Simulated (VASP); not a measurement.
A run of VASP 6.6.1 is set up as follows.

INCAR

```
SYSTEM = PbI2
PREC = Accurate ; ENCUT = 500
EDIFF = 1E-6 ; ISMEAR = -1
SIGMA = 0.05 ; LREAL = .False.
LASPH = .True. ; NELM = 120
ALGO = Normal ; ISIF = 2
LWAVE = .False. ; LCHARG = .False.
GGA = PE ; NBANDS = 21
GGA_COMPAT = .False.
```

The input KPOINTS:

```
regular mesh
0
Gamma
  7 7 4
  0 0 0
```

POSCAR

```
PbI2
1.0
    4.5244286091      0.0000000000      0.0000000000
   -2.2622143045      3.9182701130      0.0000000000
    0.0000000000      0.0000000000      6.9301730857
Pb I
1 2
Direct
    0.0000000000      0.0000000000      0.0000000000
    0.6666666667      0.3333333333      0.7350000000
    0.3333333333      0.6666666667      0.2650000000
```

Potentials or basis: VASP PAW PBE potentials, release 64 (Pb_d, I).

Launch:

```console
$ cat potpaw_PBE.64/Pb_d/POTCAR potpaw_PBE.64/I/POTCAR > POTCAR
$ mpirun -np 1 vasp_std > vasp.out
```

(1) What does it give for the largest force?

(2) What does it give for the pressure?

(3) Predict the band gap on the k mesh.

Results:

(1) 0.278 eV/Å.

(2) 2.5 GPa.

(3) 2.20 eV, direct.

Caveat: spin-orbit coupling is left out, which moves the levels of the heavy elements; this functional lacks dispersion, which binds the layers, so the pressure and a relaxed spacing across them are unreliable.

Time and hardware: the PBE single point behind this (3 atoms in its input) needed 49 s (wall time) on one MPI rank of Intel Xeon Platinum 8488C (Sapphire Rapids). The host was shared with other jobs, which can slow a run.
